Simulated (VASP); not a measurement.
# Mg32O32F (a cell with a defect) in VASP: single point with PBEsol

Aim: the single point of Mg32O32F (a cell with a defect) with PBEsol.

All numbers are computed with VASP 6.6.1; they aren't measurements. Logs are shortened: lines on timing, memory, paths and dates and some standing lists are left out, and cuts for length are marked.

## 1. The cell of the first run

The cell holds a defect, 65 atoms: a = 8.429 Å, b = 8.429 Å, c = 8.429 Å, α = 90.00°, β = 90.00°, γ = 90.00°.

## 2. Single point, PBEsol

The input, INCAR:

```
SYSTEM = Mg32O32F
PREC     = Accurate       ! precision mode
ENCUT    = 520            ! plane-wave cutoff, eV
EDIFF    = 1E-6           ! SCF threshold, eV
ISMEAR   = -1             ! smearing method
SIGMA    = 0.05           ! smearing width, eV
LREAL    = Auto         
LASPH    = .True.         ! aspherical terms in the spheres
NELM     = 80             ! most SCF steps
ALGO     = Normal         ! electronic algorithm
ISIF     = 2              ! what is computed and relaxed
LWAVE    = .False.        ! write WAVECAR
LCHARG   = .False.        ! write CHGCAR
GGA      = PS             ! functional
NBANDS   = 170            ! bands
NELECT   = 262.0        
LUSENCCL = .False.
```

The input, KPOINTS:

```
regular mesh
0
Gamma
  3 3 3
  0 0 0
```

The input, POSCAR:

```
Mg32O32F
1.0
    8.4288080000      0.0000000000      0.0000000000
    0.0000000000      8.4288080000      0.0000000000
    0.0000000000      0.0000000000      8.4288080000
O F Mg
32 1 32
Direct
    0.2496520000      0.9948620000      0.9950050000
    0.2479860000      0.0014250000      0.5006130000
    0.2479850000      0.5004780000      0.0015640000
    0.7504090000      0.0008010000      0.0009420000
    0.7479060000      0.0010750000      0.5016190000
    0.7479070000      0.5014820000      0.0012170000
    0.7457220000      0.5019980000      0.5021330000
    0.0003900000      0.2525420000      0.0037560000
    0.9914410000      0.2536850000      0.5109650000
    0.9992030000      0.7513560000      0.0016190000
    0.9998140000      0.7506510000      0.5023840000
    0.5050330000      0.2507990000      0.9944690000
    0.4942530000      0.2531400000      0.5007170000
    0.4980370000      0.7487350000      0.0005690000
    0.4949750000      0.7483810000      0.5011340000
    0.0003880000      0.0036120000      0.2526800000
    0.9992040000      0.0014750000      0.7514960000
    0.9914490000      0.5108250000      0.2538210000
    0.9998140000      0.5022470000      0.7507920000
    0.5050370000      0.9943230000      0.2509340000
    0.4980370000      0.0004270000      0.7488750000
    0.4942560000      0.5005840000      0.2532720000
    0.4949740000      0.5009950000      0.7485210000
    0.2926830000      0.2087650000      0.2089040000
    0.2481190000      0.2541120000      0.7508660000
    0.2481210000      0.7507270000      0.2542450000
    0.2480600000      0.7490920000      0.7492340000
    0.7487900000      0.2523410000      0.2524810000
    0.7478820000      0.2519370000      0.7516570000
    0.7478830000      0.7515200000      0.2520750000
    0.7479700000      0.7507410000      0.7508810000
    0.2019970000      0.3098140000      0.3099470000
    0.2470840000      0.5149400000      0.5150720000
    0.9994860000      0.0013200000      0.0014580000
    0.9953760000      0.0028770000      0.5025350000
    0.9953760000      0.5023930000      0.0030110000
    0.9856160000      0.5018200000      0.5019640000
    0.5003770000      0.0004220000      0.0005620000
    0.5004560000      0.0001430000      0.4993990000
    0.5004580000      0.4992560000      0.0002800000
    0.5064570000      0.5011070000      0.5012500000
    0.2499880000      0.2478960000      0.9865710000
    0.2471000000      0.2367740000      0.5197240000
    0.2487130000      0.7528790000      0.9967010000
    0.2473820000      0.7624490000      0.5044580000
    0.7492860000      0.2503560000      0.9986670000
    0.7472050000      0.2500440000      0.5052590000
    0.7484970000      0.7518460000      0.0006850000
    0.7474700000      0.7529170000      0.5021990000
    0.2499890000      0.9864330000      0.2480370000
    0.2487130000      0.9965560000      0.7530200000
    0.2471100000      0.5195880000      0.2368980000
    0.2473830000      0.5043190000      0.7625810000
    0.7492870000      0.9985260000      0.2504950000
    0.7484970000      0.0005470000      0.7519850000
    0.7472010000      0.5051210000      0.2501840000
    0.7474720000      0.5020570000      0.7530510000
    0.9847660000      0.2533540000      0.2534950000
    0.9941540000      0.2518290000      0.7535380000
    0.9941580000      0.7534020000      0.2519700000
    0.9968760000      0.7518760000      0.7520150000
    0.5138900000      0.2497980000      0.2499370000
    0.5020150000      0.2505340000      0.7511230000
    0.5020160000      0.7509850000      0.2506740000
    0.4991570000      0.7508840000      0.7510230000
```

Potentials or basis: VASP PAW PBE potentials, release 64 (O, F, Mg).

On the command line:

```sh
cat potpaw_PBE.64/O/POTCAR potpaw_PBE.64/F/POTCAR potpaw_PBE.64/Mg/POTCAR > POTCAR
mpirun -np 1 vasp_std > vasp.out
```

OUTCAR:

```text
SYSTEM = Mg32O32F
   PREC = Accurate
   ENCUT = 520
   EDIFF = 1E-6
   ISMEAR = -1
   LREAL = Auto
   LASPH = .True.
   NELM = 80
   ISIF = 2
   GGA = PS
   NELECT = 262.0

 ion  position               nearest neighbor table
   1  0.250  0.995  0.995-  44 2.04  51 2.04  34 2.11  38 2.11  50 2.13  42 2.13
   2  0.248  0.001  0.501-  43 1.99  45 2.01  51 2.13  39 2.13  35 2.13  50 2.13
   3  0.248  0.500  0.002-  52 1.99  53 2.01  44 2.13  40 2.13  36 2.13  42 2.13
   4  0.750  0.001  0.001-  48 2.10  55 2.10  34 2.10  54 2.10  46 2.10  38 2.11
   5  0.748  0.001  0.502-  39 2.09  35 2.09  49 2.09  47 2.10  55 2.11  54 2.12
   6  0.748  0.501  0.001-  40 2.09  36 2.09  57 2.09  56 2.10  48 2.11  46 2.12
[... 15 lines left out ...]
  22  0.494  0.501  0.253-  41 2.09  52 2.09  64 2.11  62 2.12  56 2.13  40 2.13
  23  0.495  0.501  0.749-  41 2.09  53 2.09  65 2.11  63 2.11  40 2.12  57 2.13
  24  0.293  0.209  0.209-  32 1.43  62 1.93  50 1.94  42 1.94  58 2.65  43 2.66  52 2.66
  25  0.248  0.254  0.751-  43 1.95  42 1.99  53 2.11  63 2.14  59 2.14  51 2.17
  26  0.248  0.751  0.254-  52 1.95  50 1.99  45 2.11  64 2.14  60 2.14  44 2.17
  27  0.248  0.749  0.749-  53 2.07  45 2.07  51 2.09  44 2.09  65 2.12  61 2.12
  28  0.749  0.252  0.252-  62 1.98  58 1.99  47 2.13  56 2.13  46 2.14  54 2.14
  29  0.748  0.252  0.752-  63 2.07  59 2.08  47 2.08  46 2.08  57 2.11  55 2.12
  30  0.748  0.752  0.252-  64 2.07  60 2.08  56 2.08  54 2.08  49 2.11  48 2.12
  31  0.748  0.751  0.751-  49 2.10  57 2.10  65 2.10  61 2.10  48 2.11  55 2.11
  32  0.202  0.310  0.310-  24 1.43  43 1.91  52 1.91  58 1.95  62 2.72  42 2.80  50 2.80
  33  0.247  0.515  0.515-  45 2.09  53 2.09  41 2.19  37 2.21  43 2.34  52 2.35
  34  0.999  0.001  0.001-   4 2.10  17 2.11  10 2.11   1 2.11  16 2.12   8 2.12  42 2.97  50 2.97
                            51 2.97  44 2.97  59 2.97  60 2.97  61 2.97  46 2.98  54 2.98  55 2.98
  35  0.995  0.003  0.503-   5 2.09  17 2.10  16 2.11   9 2.12  11 2.13   2 2.13  43 2.90  45 2.94
                            47 2.95  55 2.96  49 2.97  54 2.97  58 2.98  59 2.98  60 2.98  61 2.98
  36  0.995  0.502  0.003-   6 2.09  10 2.10   8 2.11  18 2.12  19 2.13   3 2.13  52 2.90  53 2.94
                            56 2.95  48 2.96  57 2.97  46 2.97  58 2.98  60 2.98  59 2.98  61 2.98
  37  0.986  0.502  0.502-   7 2.02   9 2.09  18 2.09  19 2.10  11 2.10  33 2.21  57 2.92  49 2.92
                            47 2.92  56 2.92  58 2.96  61 2.98  59 2.99  60 2.99  53 3.11  45 3.11
  38  0.500  0.000  0.001-   4 2.11  20 2.11  12 2.11   1 2.11  21 2.12  14 2.12  48 2.96  55 2.96
                            50 2.97  42 2.97  46 2.97  54 2.97  65 2.97  62 2.97  51 2.98  44 2.98
  39  0.500  0.000  0.499-   5 2.09  20 2.10  21 2.10  15 2.12   2 2.13  13 2.13  45 2.93  43 2.93
                            49 2.95  47 2.96  54 2.97  64 2.97  62 2.98  55 2.98  65 2.99  63 2.99
  40  0.500  0.499  0.000-   6 2.09  12 2.10  14 2.10  23 2.12   3 2.13  22 2.13  53 2.93  52 2.93
                            57 2.95  56 2.96  46 2.97  63 2.97  62 2.98  48 2.98  65 2.99  64 2.99
  41  0.506  0.501  0.501-   7 2.02  23 2.09  15 2.09  13 2.09  22 2.09  33 2.19  56 2.93  47 2.93
                            57 2.94  49 2.94  65 2.98  63 2.98  64 2.98  62 3.00  53 3.10  45 3.10
[... 34 lines left out ...]
  59  0.994  0.252  0.754-   9 2.04  29 2.08   8 2.11  17 2.11  19 2.11  25 2.14  43 2.91  42 2.92
                            46 2.92  47 2.95  57 2.96  55 2.96  34 2.97  35 2.98  36 2.98  37 2.99
  60  0.994  0.753  0.252-  18 2.04  30 2.08  16 2.11  10 2.11  11 2.11  26 2.14  52 2.91  50 2.92
                            54 2.92  56 2.95  49 2.96  48 2.96  34 2.97  36 2.98  35 2.98  37 2.99
  61  0.997  0.752  0.752-  31 2.10  17 2.10  10 2.10  19 2.10  11 2.10  27 2.12  51 2.96  44 2.96
                            48 2.96  55 2.96  45 2.97  53 2.97  34 2.97  49 2.98  57 2.98  37 2.98
  62  0.514  0.250  0.250-  24 1.93  28 1.98  13 2.12  22 2.12  12 2.15  20 2.15  32 2.72  46 2.90
                            54 2.90  56 2.92  47 2.92  38 2.97  40 2.98  39 2.98  41 3.00  50 3.14
  63  0.502  0.251  0.751-  12 2.05  29 2.07  21 2.11  13 2.11  23 2.11  25 2.14  43 2.90  42 2.91
                            47 2.93  46 2.95  55 2.96  57 2.96  40 2.97  38 2.98  41 2.98  39 2.99
  64  0.502  0.751  0.251-  20 2.05  30 2.07  14 2.11  22 2.11  15 2.11  26 2.14  52 2.90  50 2.91
                            56 2.93  54 2.95  48 2.96  49 2.96  39 2.97  38 2.98  41 2.98  40 2.99
  65  0.499  0.751  0.751-  31 2.10  21 2.10  14 2.10  15 2.11  23 2.11  27 2.12  51 2.96  44 2.96
                            49 2.96  57 2.96  53 2.97  45 2.97  48 2.97  55 2.97  38 2.97  41 2.98

  LATTYP: Found a simple cubic cell.
 ALAT       =     8.4288080000

  Lattice vectors:

 A1 = (   8.4288080000,   0.0000000000,   0.0000000000)
 A2 = (   0.0000000000,   8.4288080000,   0.0000000000)
 A3 = (   0.0000000000,   0.0000000000,   8.4288080000)

Analysis of symmetry for initial positions (statically):
=====================================================================
 Subroutine PRICEL returns:
 Original cell was already a primitive cell.

 Routine SETGRP: Setting up the symmetry group for a
 simple cubic supercell.

[... 225 lines left out ...]
   ISTART =      0    job   : 0-new  1-cont  2-samecut
   ICHARG =      2    charge: 1-file 2-atom 10-const
   ISPIN  =      1    spin polarized calculation?
   LNONCOLLINEAR =      F non collinear calculations
   LSORBIT =      F    spin-orbit coupling
   LASPH  =      T    aspherical Exc in radial PAW
   ENCUT  =  520.0 eV  38.22 Ry    6.18 a.u.  15.67 15.67 15.67*2*pi/ulx,y,z
   NELM   =     80;   NELMIN=  2; NELMDL= -5     # of ELM steps
   EDIFF  = 0.1E-05   stopping-criterion for ELM
   LREAL  =      T    real-space projection
   EDIFFG = 0.1E-04   stopping-criterion for IOM
   NSW    =      0    number of steps for IOM
   IBRION =     -1    ionic relax: 0-MD 1-quasi-New 2-CG
   NFREE  =      0    steps in history (QN), initial steepest desc. (CG)
   ISIF   =      2    stress and relaxation
   ISYM   =      2    0-nonsym 1-usesym 2-fastsym
   POTIM  = 0.5000    time-step for ionic-motion
   TEBEG  =    0.0;   TEEND  =   0.0 temperature during run
   PSTRESS=    0.0 pullay stress
   NELECT =     262.0000    total number of electrons
   NUPDOWN=      -1.0000    fix difference up-down
   EMIN   =  10.00;   EMAX   =-10.00  energy-range for DOS
   EFERMI =   0.00;   METHOD = LEGACY
   ISMEAR =    -1;   SIGMA  =   0.05  broadening in eV -4-tet -1-fermi 0-gaus
   EFERMI_NEDOS =   21; number of points for ismear=-14 and -15
   IALGO  =     38    algorithm
   IMIX   =      4    mixing-type and parameters
     AMIX     =   0.40;   BMIX     =  1.00
     AMIX_MAG =   1.60;   BMIX_MAG =  1.00
  volume/ion in A,a.u.               =       9.21        62.17
  Fermi-wavevector in a.u.,A,eV,Ry     =   1.242822  2.348594 21.015664  1.544608
  Thomas-Fermi vector in A             =   2.377160
   LORBIT       =      0    0 simple, 1 ext, 2 COOP (PROOUT), +10 PAW based schemes
   GGA     = PS    functional components
   LHFCALC =     F    Hartree Fock is set to
   AEXX    =    0.0000 exact exchange contribution
   IVDW    =     0    specifies the selected vdW correction
   LEPSILON=     F    determine dielectric tensor
   LRPA    =     F    only Hartree local field effects (RPA)
 non-spin polarized calculation
  energy-cutoff  :      520.00
  volume of cell :      598.82
 maximum number of plane-waves:     16180
   NGX = 31   NGY = 31   NGZ = 31

 number of electron     261.9999986 magnetization

 Free energy of the ion-electron system (eV)
  ---------------------------------------------------
  ext. energy  EPLUGINS =         0.00000000
  ---------------------------------------------------
  free energy    TOTEN  =      -405.81561929 eV

  energy without entropy =     -405.81561929  energy(sigma->0) =     -405.81561929

 E-fermi :   4.6712     XC(G=0): -11.3365

 val. band max:        3.4943423189   @ k =   0.0000   0.3333   0.3333
 cond. band min:       7.7883424337   @ k =   0.0000   0.0000   0.0000
 fundamental gap:      4.2940001149
 Fermi energy:         4.6712086847

 k-point     1 :       0.0000    0.0000    0.0000
  band No.  band energies     occupation
      1     -20.5155      2.00000
      2     -18.2358      2.00000
      3     -13.9745      2.00000
      4     -13.4118      2.00000
      5     -13.3944      2.00000
      6     -13.3273      2.00000
[... 2033 lines left out ...]
    142      11.9542      0.00000
    143      12.1095      0.00000
 [bands above 143 left out]

------------------------ aborting loop because EDIFF is reached ----------------------------------------

  FORCE on cell =-STRESS in cart. coord.  units (eV):
  Direction    XX          YY          ZZ          XY          YZ          ZX
  --------------------------------------------------------------------------------------
  -------------------------------------------------------------------------------------
  Total        5.1182135      5.9002945      5.9043126     -3.4568785      1.8558525     -3.4587738
  in kB       13.6940055     15.7864975     15.7972483     -9.2490306      4.9654150     -9.2541016
  external PRESSURE =      15.0925837 kB  Pullay stress =       0.0000000 kB

 VOLUME and BASIS-vectors are now :
 -----------------------------------------------------------------------------
  energy-cutoff  :      520.00
  volume of cell :      598.82
      direct lattice vectors                 reciprocal lattice vectors
     8.428808000  0.000000000  0.000000000     0.118640738  0.000000000  0.000000000
     0.000000000  8.428808000  0.000000000     0.000000000  0.118640738  0.000000000
     0.000000000  0.000000000  8.428808000     0.000000000  0.000000000  0.118640738

 POSITION                                       TOTAL-FORCE (eV/Angst)
 -----------------------------------------------------------------------------------
      2.10427      8.38550      8.38671         0.002498      0.009573      0.008670
      2.09023      0.01201      4.21957        -0.001347     -0.001193      0.004276
      2.09022      4.21843      0.01318        -0.001032      0.003530     -0.002120
      6.32505      0.00675      0.00794         0.004134      0.005115      0.004684
      6.30396      0.00906      4.22805        -0.001765      0.003754      0.001390
      6.30396      4.22690      0.01026        -0.001796      0.001291      0.003094
[... 57 lines left out ...]
      4.23140      6.32991      2.11288         0.005843      0.003454     -0.002465
      4.20730      6.32906      6.33023         0.002506     -0.000442     -0.000269
 -----------------------------------------------------------------------------------
    total drift:                               -0.015391      0.008275      0.000398

  FREE ENERGIE OF THE ION-ELECTRON SYSTEM (eV)
  ---------------------------------------------------
  free  energy   TOTEN  =      -405.8156192872 eV

  energy  without entropy=     -405.8156192871  energy(sigma->0) =     -405.81561929
```

Run time: 2.8 min. Hardware: 1 × NVIDIA H100 80GB with 1 thread of Intel Xeon 8481C, shared host; peak memory 1.9 GiB.

What came out:

| Quantity | Value |
| --- | --- |
| Free energy | -405.8156 eV |
| Largest force | 0.239 eV/Å |

Forces in eV/Å, atoms in the order of the input:
```
O    0.002  0.010  0.009
O   -0.001 -0.001  0.004
O   -0.001  0.004 -0.002
O    0.004  0.005  0.005
O   -0.002  0.004  0.001
O   -0.002  0.001  0.003
O   -0.001 -0.001  0.001
O   -0.001  0.002 -0.003
O    0.005 -0.011 -0.001
O   -0.002  0.004  0.005
O    0.006 -0.001  0.002
O   -0.001  0.004  0.000
O    0.002  0.008  0.001
O   -0.005 -0.003  0.003
O   -0.001 -0.003 -0.002
O   -0.001 -0.002  0.002
O   -0.004  0.006  0.004
O    0.004 -0.002 -0.009
O    0.006  0.002 -0.002
O   -0.002  0.001  0.003
O   -0.006  0.004 -0.003
O    0.001  0.002  0.007
O   -0.002 -0.002 -0.004
O    0.105 -0.152 -0.152
O   -0.002  0.004  0.002
O   -0.003  0.001  0.005
O   -0.004 -0.006 -0.006
O   -0.002  0.001  0.002
O   -0.001  0.000  0.003
O   -0.001  0.003  0.000
O   -0.004  0.001  0.002
O   -0.110  0.143  0.142
F   -0.006  0.004  0.004
Mg  -0.001 -0.005 -0.005
Mg   0.004  0.002  0.001
Mg   0.005  0.001  0.003
Mg  -0.011 -0.004 -0.005
Mg   0.001  0.003  0.003
Mg  -0.001 -0.003 -0.003
Mg  -0.001 -0.003 -0.003
Mg   0.007  0.000  0.000
Mg   0.010  0.005  0.004
Mg  -0.007 -0.004 -0.008
Mg   0.000 -0.006 -0.001
Mg   0.000  0.007 -0.002
Mg  -0.003 -0.001 -0.004
Mg   0.007  0.004  0.001
Mg   0.003 -0.003  0.001
Mg   0.001 -0.006 -0.005
Mg   0.011  0.003  0.004
Mg  -0.001 -0.001 -0.006
Mg  -0.007 -0.008 -0.003
Mg   0.000 -0.002  0.009
Mg  -0.003 -0.004 -0.001
Mg   0.003  0.001 -0.002
Mg   0.008  0.001  0.003
Mg   0.001 -0.004 -0.005
Mg   0.003  0.011  0.010
Mg  -0.006 -0.002 -0.004
Mg  -0.006 -0.005 -0.002
Mg   0.000  0.000  0.000
Mg  -0.003 -0.011 -0.011
Mg   0.006 -0.002  0.004
Mg   0.006  0.003 -0.002
Mg   0.003  0.000  0.000
```

Levels at points of the mesh, in eV from the Fermi level:
| k point | band 128 | band 129 | band 130 | band 131 | band 132 | band 133 | band 134 | band 135 |
| --- | --- | --- | --- | --- | --- | --- | --- | --- |
| (0.00, 0.00, 0.00) | -1.55 | -1.54 | -1.38 | -1.30 | 3.12 | 4.13 | 5.83 | 6.18 |

Caveat: the cell carries a net charge on a neutralising background, which shifts energy and pressure; the cell is charged against a uniform background, so pressure and absolute levels hang on convention; the PAW data sets were made with another functional, which shifts forces and pressure a little.
